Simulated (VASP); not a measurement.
# HoZnO2 (P6/mmm) in VASP: notebook

Runs on HoZnO2. Level: PBE. Tasks: single point, relaxation of cell and atoms.

Program: VASP 6.6.1. These are calculated values, not measurements. Logs are shortened: lines on timing, memory, paths and dates and some standing lists are left out, and cuts for length are marked.

### Step 1. The cell of the first run

The structure is hexagonal, space group P6/mmm (No. 191). Conventional cell: a = 3.068 Å, b = 3.068 Å, c = 7.677 Å, α = 90.00°, β = 90.00°, γ = 120.00°. Within 2.9 Å of Ho (site symmetry 6/mmm) lie 2 O at 2.21 Å. Within 2.2 Å of Zn (site symmetry 6/mmm) lie 2 O at 1.63 Å. Within 2.3 Å of O (site symmetry 6mm) lie 1 Zn at 1.63 Å and 1 Ho at 2.21 Å.

The cell was generated, and may not be a known phase.

### Step 2. Single point, PBE

Contents of INCAR:

```
SYSTEM = HoZnO2
PREC     = Accurate       ! precision mode
ENCUT    = 600            ! plane-wave cutoff, eV
EDIFF    = 1E-6           ! SCF threshold, eV
ISMEAR   = 0              ! smearing method
SIGMA    = 0.1            ! smearing width, eV
LREAL    = .FALSE.        ! projectors in reciprocal space
LASPH    = .TRUE.         ! aspherical terms in the spheres
NELM     = 200            ! most SCF steps
ALGO     = Normal         ! electronic algorithm
ISIF     = 2              ! what is computed and relaxed
LWAVE    = .FALSE.        ! write WAVECAR
LCHARG   = .FALSE.        ! write CHGCAR
GGA      = PE             ! functional
NBANDS   = 24             ! bands
GGA_COMPAT= .FALSE.      
LMAXMIX  = 6              ! l up to which the mixer works
```

Contents of KPOINTS:

```
Automatic mesh
0
G
  6 6 2
  0 0 0
```

Contents of POSCAR:

```
HoZnO2
1.0
    3.0681397400      0.0000000000      0.0000000000
   -1.5340698700      2.6570869600      0.0000000000
    0.0000000000      0.0000000000      7.6773778100
Ho Zn O
1 1 2
Direct
    0.0000000000      0.0000000000      0.5000000000
    0.0000000000      0.0000000000      0.0000000000
    0.0000000000      0.0000000000      0.2124681400
    0.0000000000      0.0000000000      0.7875318600
```

Potentials or basis: VASP PAW PBE potentials, release 64 (Ho_3, Zn, O), 4f in core.

Launch:

```console
$ cat potpaw_PBE.64/Ho_3/POTCAR potpaw_PBE.64/Zn/POTCAR potpaw_PBE.64/O/POTCAR > POTCAR
$ mpirun -np 1 vasp_std > vasp.out
```

OUTCAR:

```text
SYSTEM = HoZnO2
   PREC = Accurate
   ENCUT = 600
   EDIFF = 1E-6
   ISMEAR = 0
   LREAL = .FALSE.
   LASPH = .TRUE.
   NELM = 200
   ISIF = 2
   GGA = PE

 ion  position               nearest neighbor table
   1  0.000  0.000  0.500-   3 2.21   4 2.21
   2  0.000  0.000  0.000-   3 1.63   4 1.63
   3  0.000  0.000  0.212-   2 1.63   1 2.21
   4  0.000  0.000  0.788-   2 1.63   1 2.21

  LATTYP: Found a hexagonal cell.
 ALAT       =     3.0681397400
 C/A-ratio  =     2.5022907888

  Lattice vectors:

 A1 = (   3.0681397400,   0.0000000000,   0.0000000000)
 A2 = (  -1.5340698700,   2.6570869600,   0.0000000000)
 A3 = (   0.0000000000,   0.0000000000,   7.6773778100)

Analysis of symmetry for initial positions (statically):
=====================================================================
 Subroutine PRICEL returns:
 Original cell was already a primitive cell.

 Routine SETGRP: Setting up the symmetry group for a
 hexagonal supercell.

 Subroutine GETGRP returns: Found 24 space group operations
 (whereof 24 operations were pure point group operations)
 out of a pool of 24 trial point group operations.

The static configuration has the point symmetry D_6h.

Analysis of symmetry for dynamics (positions and initial velocities):
=====================================================================
 Subroutine PRICEL returns:
 Original cell was already a primitive cell.

 Routine SETGRP: Setting up the symmetry group for a
 hexagonal supercell.

 Subroutine GETGRP returns: Found 24 space group operations
 (whereof 24 operations were pure point group operations)
 out of a pool of 24 trial point group operations.

The dynamic configuration has the point symmetry D_6h.

 Subroutine INISYM returns: Found 24 space group operations
 (whereof 24 operations are pure point group operations),
 and found     1 'primitive' translations

----------------------------------------------------------------------------------------

                                     Primitive cell

  volume of cell :      62.5884

  direct lattice vectors                    reciprocal lattice vectors
     3.068139740  0.000000000  0.000000000     0.325930396  0.188176002  0.000000000
    -1.534069870  2.657086960  0.000000000     0.000000000  0.376352003  0.000000000
     0.000000000  0.000000000  7.677377810     0.000000000  0.000000000  0.130252806

  length of vectors
     3.068139740  3.068139742  7.677377810     0.376352003  0.376352003  0.130252806

  position of ions in fractional coordinates (direct lattice)
     0.000000000  0.000000000  0.500000000
     0.000000000  0.000000000  0.000000000
     0.000000000  0.000000000  0.212468140
     0.000000000  0.000000000  0.787531860

  ion indices of the primitive-cell ions
   primitive index   ion index
                 1           1
                 2           2
                 3           3
                 4           4

----------------------------------------------------------------------------------------

 KPOINTS: Automatic mesh

Automatic generation of k-mesh.
 Grid dimensions read from file:
 generate k-points for:    6    6    2

 Generating k-lattice:

  Cartesian coordinates                     Fractional coordinates (reciprocal lattice)
     0.054321733  0.031362667  0.000000000     0.166666667 -0.000000000  0.000000000
     0.000000000  0.062725334  0.000000000     0.000000000  0.166666667  0.000000000
     0.000000000  0.000000000  0.065126403     0.000000000  0.000000000  0.500000000

  Length of vectors
     0.062725334  0.062725334  0.065126403

  Shift w.r.t. Gamma in fractional coordinates (k-lattice)
     0.000000000  0.000000000  0.000000000

 Subroutine IBZKPT returns following result:
 ===========================================

 Found     14 irreducible k-points:

 Following reciprocal coordinates:
            Coordinates               Weight
  0.000000  0.000000  0.000000      1.000000
  0.166667 -0.000000  0.000000      6.000000
  0.333333 -0.000000  0.000000      6.000000
  0.500000 -0.000000  0.000000      3.000000
[... 51 lines left out ...]
     23       9.1583      0.00000
     24      11.5450      0.00000

 k-point     4 :       0.5000   -0.0000    0.0000
  band No.  band energies     occupation
      1     -22.8624      2.00000
      2     -21.5754      2.00000
      3     -21.5324      2.00000
      4     -16.0186      2.00000
      5     -14.8636      2.00000
      6      -6.0077      2.00000
[... 16 lines left out ...]
     23      10.6661      0.00000
     24      11.5795      0.00000

 k-point     5 :       0.1667    0.1667    0.0000
  band No.  band energies     occupation
      1     -22.2012      2.00000
      2     -21.6453      2.00000
      3     -21.5272      2.00000
      4     -16.1916      2.00000
      5     -15.0233      2.00000
      6      -6.1190      2.00000
[... 16 lines left out ...]
     23      10.4307      0.00000
     24      11.4263      0.00000

 k-point     6 :       0.3333    0.1667    0.0000
  band No.  band energies     occupation
      1     -22.6622      2.00000
      2     -21.8159      2.00000
      3     -21.5328      2.00000
      4     -16.0196      2.00000
      5     -14.8648      2.00000
      6      -6.0074      2.00000
[... 16 lines left out ...]
     23      10.4325      0.00000
     24      11.5349      0.00000
[... 109 lines left out ...]
 k-point    11 :       0.5000   -0.0000    0.5000
  band No.  band energies     occupation
      1     -22.8624      2.00000
      2     -21.5754      2.00000
      3     -21.5386      2.00000
      4     -15.6683      2.00000
      5     -15.2810      2.00000
      6      -5.6410      2.00000
[... 16 lines left out ...]
     23      10.6661      0.00000
     24      11.3140      0.00000

 k-point    12 :       0.1667    0.1667    0.5000
  band No.  band energies     occupation
      1     -22.2012      2.00000
      2     -21.6520      2.00000
      3     -21.5272      2.00000
      4     -15.8249      2.00000
      5     -15.4588      2.00000
      6      -5.6923      2.00000
[... 16 lines left out ...]
     23      10.5390      0.00000
     24      11.4575      0.00000

 k-point    13 :       0.3333    0.1667    0.5000
  band No.  band energies     occupation
      1     -22.6622      2.00000
      2     -21.8159      2.00000
      3     -21.5390      2.00000
      4     -15.6693      2.00000
      5     -15.2821      2.00000
      6      -5.5752      2.00000
[... 16 lines left out ...]
     23      11.1770      0.00000
     24      11.5301      0.00000

 k-point    14 :       0.3333    0.3333    0.5000
  band No.  band energies     occupation
      1     -22.3768      2.00000
      2     -22.3768      2.00000
      3     -21.5011      2.00000
      4     -15.6170      2.00000
      5     -15.2224      2.00000
      6      -5.5124      2.00000
[... 16 lines left out ...]
     23      10.2780      0.00000
     24      11.0912      0.00000

------------------------ aborting loop because EDIFF is reached ----------------------------------------

  FORCE on cell =-STRESS in cart. coord.  units (eV):
  Direction    XX          YY          ZZ          XY          YZ          ZX
  --------------------------------------------------------------------------------------
  -------------------------------------------------------------------------------------
  Total        7.3780246      7.3780246      3.2477130     -0.0000000     -0.0000000      0.0000000
  in kB      188.8673401    188.8673405     83.1370103     -0.0000000     -0.0000000      0.0000000
  external PRESSURE =     153.6238969 kB  Pullay stress =       0.0000000 kB

 VOLUME and BASIS-vectors are now :
 -----------------------------------------------------------------------------
  energy-cutoff  :      600.00
  volume of cell :       62.59
      direct lattice vectors                 reciprocal lattice vectors
     3.068139740  0.000000000  0.000000000     0.325930396  0.188176002  0.000000000
    -1.534069870  2.657086960  0.000000000     0.000000000  0.376352003  0.000000000
     0.000000000  0.000000000  7.677377810     0.000000000  0.000000000  0.130252806

 POSITION                                       TOTAL-FORCE (eV/Angst)
 -----------------------------------------------------------------------------------
      0.00000      0.00000      3.83869        -0.000000      0.000000      0.000000
      0.00000      0.00000      0.00000        -0.000000      0.000000      0.000000
      0.00000      0.00000      1.63120         0.000000      0.000000      5.659276
      0.00000      0.00000      6.04618        -0.000000     -0.000000     -5.659276
 -----------------------------------------------------------------------------------
    total drift:                                0.000000      0.000000      0.000000

  FREE ENERGIE OF THE ION-ELECTRON SYSTEM (eV)
  ---------------------------------------------------
  free  energy   TOTEN  =       -18.2272658071 eV

  energy  without entropy=      -18.2086989469  energy(sigma->0) =      -18.21798238
```

It took 25 s on 1 thread of AMD EPYC 9R45 (Zen 5), shared host; peak memory 0.2 GiB.

What came out:

```yaml
Free_energy: -18.2273 eV
Pressure: 15.4 GPa
Largest_force: 5.659 eV/Å
Band_gap_on_the_k_mesh: zero (an odd number of electrons rules out a gap without spin polarisation)
```

Forces on the atoms (eV/Å):
```
Ho   0.000  0.000  0.000
Zn   0.000  0.000  0.000
O    0.000  0.000  5.659
O    0.000  0.000 -5.659
```

Levels at points of the mesh, in eV from the Fermi level:
```csv
k point,band 12,band 13,band 14,band 15,band 16,band 17,band 18,band 19,band 20,band 21
"(0.00, 0.00, 0.00)",-2.99,-2.76,-0.59,-0.59,-0.01,-0.01,2.92,2.92,2.94,5.95
"(0.50, 0.00, 0.00)",-2.86,-2.45,-2.31,-1.45,-1.08,-0.44,2.58,3.54,6.10,6.39
"(0.00, 0.00, 0.50)",-4.30,-2.86,-0.74,-0.74,0.16,0.16,2.92,2.92,3.63,7.14
"(0.50, 0.00, 0.50)",-3.61,-2.19,-1.79,-1.44,-1.27,-0.20,1.46,4.63,5.89,6.31
```

Caveat: the k points lie up to 0.41 Å⁻¹ apart, too coarse for converged energies and pressures of a metal; spin-orbit coupling is left out, which moves the levels of the heavy elements; the 4f electrons are frozen in the core, so they carry no moment and show no levels; an odd number of electrons without spin polarisation forces a metal; a magnetic or distorted state may lie lower; the run has no spin polarisation.

### Step 3. Single point, PBE

This run uses another cell than the first one, of 27.95 Å³/atom.

Contents of INCAR:

```
PREC = Accurate
ENCUT = 600
EDIFF = 1E-6
ISMEAR = 0
SIGMA = 0.1
LREAL = F
LASPH = T
NELM = 200
ALGO = Normal
ISIF = 2
LWAVE = F
LCHARG = F
GGA = PE
NBANDS = 24
GGA_COMPAT = F
LMAXMIX = 6
```

Contents of KPOINTS:

```
regular mesh
0
Gamma
  6 6 2
```

Contents of POSCAR:

```
HoZnO2
1.0
    4.1325495151      0.0000000000      0.0000000000
   -2.0662747575      3.5788928625      0.0000000000
    0.0000000000      0.0000000000      7.5584244925
Ho Zn O
1 1 2
Direct
    0.0000000000      0.0000000000      0.5000000000
    0.0000000000      0.0000000000      0.0000000000
    0.0000000000      0.0000000000      0.2310574850
    0.0000000000      0.0000000000      0.7689425150
```

Potentials or basis: VASP PAW PBE potentials, release 64 (Ho_3, Zn, O), 4f in core.

Launch:

```console
$ cat potpaw_PBE.64/Ho_3/POTCAR potpaw_PBE.64/Zn/POTCAR potpaw_PBE.64/O/POTCAR > POTCAR
$ mpirun -np 1 vasp_std > vasp.out
```

Wall time 40 s (1 thread of AMD EPYC 9R45 (Zen 5), shared host); peak memory 0.26 GiB.

It converged, with:

| Item | Value |
| --- | --- |
| Free energy | -20.8856 eV |
| Pressure | 0.7 GPa |
| Largest force | 0.005 eV/Å |
| Band gap on the k mesh | zero (an odd number of electrons rules out a gap without spin polarisation) |

Forces on the atoms (eV/Å):
```
Ho   0.000  0.000  0.000
Zn   0.000  0.000  0.000
O    0.000  0.000  0.005
O    0.000  0.000 -0.005
```

Stress tensor (GPa, compression positive):
```
0.00 0.00 0.00
0.00 0.00 0.00
0.00 0.00 2.21
```

Levels at points of the mesh, in eV from the Fermi level:
| k point | band 14 | band 15 | band 16 | band 17 | band 18 | band 19 | band 20 | band 21 |
| --- | --- | --- | --- | --- | --- | --- | --- | --- |
| (0.00, 0.00, 0.00) | -1.92 | -1.78 | -1.78 | -1.78 | 2.14 | 2.41 | 2.41 | 4.30 |
| (0.50, 0.00, 0.00) | -2.36 | -2.06 | -1.90 | 0.25 | 2.57 | 3.77 | 4.07 | 4.40 |
| (0.00, 0.00, 0.50) | -2.38 | -1.77 | -1.25 | -1.25 | 2.41 | 2.41 | 2.47 | 5.39 |
| (0.50, 0.00, 0.50) | -2.52 | -1.83 | -1.35 | 0.25 | 2.66 | 3.10 | 4.50 | 4.67 |

Caveat: the k points lie up to 0.42 Å⁻¹ apart, too coarse for converged energies and pressures of a metal; spin-orbit coupling is left out, which moves the levels of the heavy elements; the 4f electrons are frozen in the core, so they carry no moment and show no levels; an odd number of electrons without spin polarisation forces a metal; a magnetic or distorted state may lie lower; the run has no spin polarisation. Spin polarisation is off, so any magnetic state and its effect on volume and gap are missing.

### Step 4. Relaxation of cell and atoms, PBE

Contents of INCAR:

```
SYSTEM = HoZnO2
PREC = Accurate
ENCUT = 600
EDIFF = 1E-7
ISMEAR = 0
SIGMA = 0.1
LREAL = .FALSE.
LASPH = .TRUE.
NELM = 200
ALGO = Normal
ISIF = 3
LWAVE = .FALSE.
LCHARG = .FALSE.
GGA = PE
IBRION = 2
NSW = 90
EDIFFG = -0.04
GGA_COMPAT = .FALSE.
NELMIN = 4
LMAXMIX = 6
```

Contents of KPOINTS:

```
regular mesh
0
G
  6 6 2
  0 0 0
```

Contents of POSCAR:

```
HoZnO2
1.0
    3.0681397400      0.0000000000      0.0000000000
   -1.5340698700      2.6570869600      0.0000000000
    0.0000000000      0.0000000000      7.6773778100
Ho Zn O
1 1 2
Direct
    0.0000000000      0.0000000000      0.5000000000
    0.0000000000      0.0000000000      0.0000000000
    0.0000000000      0.0000000000      0.2124681400
    0.0000000000      0.0000000000      0.7875318600
```

Launch:

```console
$ cat potpaw_PBE.64/Ho_3/POTCAR potpaw_PBE.64/Zn/POTCAR potpaw_PBE.64/O/POTCAR > POTCAR
$ mpirun -np 1 vasp_std > vasp.out
```

Run time: 4.1 min. Hardware: 1 thread of AMD EPYC 9R45 (Zen 5), shared host; peak memory 0.21 GiB.

Results (log left out):

```yaml
Free_energy: -20.6682 eV
Relaxed_volume: 24.07 Å³/atom
Relaxed_cell: a = 3.829 Å, b = 3.829 Å, c = 7.581 Å, α = 90.00°, β = 90.00°, γ = 120.00°
Space_group_after_relaxing_to_0.1_Å: P6/mmm (No. 191)
Energy_gained_by_relaxing: 610.2 meV/atom
Ionic_steps: 14
Pressure_after_relaxing: 0.1 GPa
Largest_force_after_relaxing: 0.009 eV/Å
Band_gap_on_the_k_mesh: zero (an odd number of electrons rules out a gap without spin polarisation)
```

Forces in eV/Å, atoms in the order of the input:
```
Ho   0.000  0.000  0.000
Zn   0.000  0.000  0.000
O    0.000  0.000 -0.009
O    0.000  0.000  0.009
```

Stress tensor (GPa, compression positive):
```
0.05 0.00 0.00
0.00 0.05 0.00
0.00 0.00 0.18
```

Step by step:
```
step  energy change (eV)  largest force (eV/Å)  pressure (GPa)  volume (Å³)
   1              0.0000                5.6589           15.38        62.59
   2             -1.0003                3.3090           -1.07        77.14
   3             -1.2776                0.9135            0.30        71.55
   4              0.2651               11.6881           36.43        78.26
   5             -1.7619                2.5773            7.53        74.20
   6             -2.2670                1.0151            3.69        83.86
   7             -2.2707                1.5091            3.50        85.15
   8             -2.3986                0.4156           -2.02        95.09
   9             -2.3992                0.4742           -1.71        94.42
  10             -2.3427                1.2891            2.81        98.77
  11             -2.4406                0.0971           -0.03        96.23
  12             -2.4406                0.1118            0.00        96.26
  13             -2.4408                0.0478            0.15        96.30
  14             -2.4409                0.0089            0.09        96.29
```

Final structure:
```
Ho Zn O
1.0
     3.82948    0.00000    0.00000
    -1.91474    3.31643    0.00000
     0.00000    0.00000    7.58149
Ho Zn O
1 1 2
Direct
  0.00000 0.00000 0.50000
  0.00000 0.00000 0.00000
  0.00000 0.00000 0.23106
  0.00000 0.00000 0.76894
```

Levels at points of the mesh, in eV from the Fermi level:
| k point | band 14 | band 15 | band 16 | band 17 | band 18 | band 19 | band 20 |
| --- | --- | --- | --- | --- | --- | --- | --- |
| (0.00, 0.00, 0.00) | -1.45 | -1.45 | -1.34 | -1.34 | 2.21 | 2.67 | 2.67 |
| (0.50, 0.00, 0.00) | -2.09 | -1.65 | -1.51 | 0.08 | 3.00 | 3.95 | 4.43 |
| (0.00, 0.00, 0.50) | -1.88 | -1.88 | -0.84 | -0.84 | 2.67 | 2.67 | 2.71 |
| (0.50, 0.00, 0.50) | -2.10 | -1.66 | -0.98 | 0.08 | 2.99 | 3.20 | 4.97 |

Caveat: the k points lie up to 0.41 Å⁻¹ apart in the final cell, too coarse for converged energies and pressures of a metal; the volume moved by over 15 % at a fixed basis, so the end points are rough; spin-orbit coupling is left out, which moves the levels of the heavy elements; the 4f electrons are frozen in the core, so they carry no moment and show no levels; an odd number of electrons without spin polarisation forces a metal; a magnetic or distorted state may lie lower; the run has no spin polarisation. Spin polarisation is off, so any magnetic state and its effect on volume and gap are missing.

### Step 5. Overview

```csv
task,cell,gap on the mesh (eV),pressure (GPa),largest force (eV/Å)
single point,"a = 3.068, b = 3.068, c = 7.677 Å, angles 90.0, 90.0, 120.0°, 4 atoms, atomic positions A",none,15.4,5.66
single point,"a = 4.133, b = 4.133, c = 7.558 Å, angles 90.0, 90.0, 120.0°, 4 atoms, atomic positions B",none,0.7,-
relaxation of cell and atoms,"relaxed from a = 3.068, b = 3.068, c = 7.677 Å, angles 90.0, 90.0, 120.0°, 4 atoms, atomic positions A",none,0.1,0.01
```

Alike in all rows: level PBE; potentials or basis VASP PAW PBE potentials, release 64 (Ho_3, Zn, O), 4f in core; no spin polarisation; k mesh 6 × 6 × 2; cutoff (eV) 600; smearing gaussian 0.1 eV.

Caveats: all runs use coarse meshes; spin-orbit coupling is left out, which moves the levels of the heavy elements; the 4f electrons are frozen in the core, so they carry no moment and show no levels; an odd number of electrons without spin polarisation forces a metal; a magnetic or distorted state may lie lower; the run has no spin polarisation; the volume moved by over 15 % at a fixed basis, so the end points are rough (at least some runs).

Absolute energies hang on the potentials; compare differences alone.
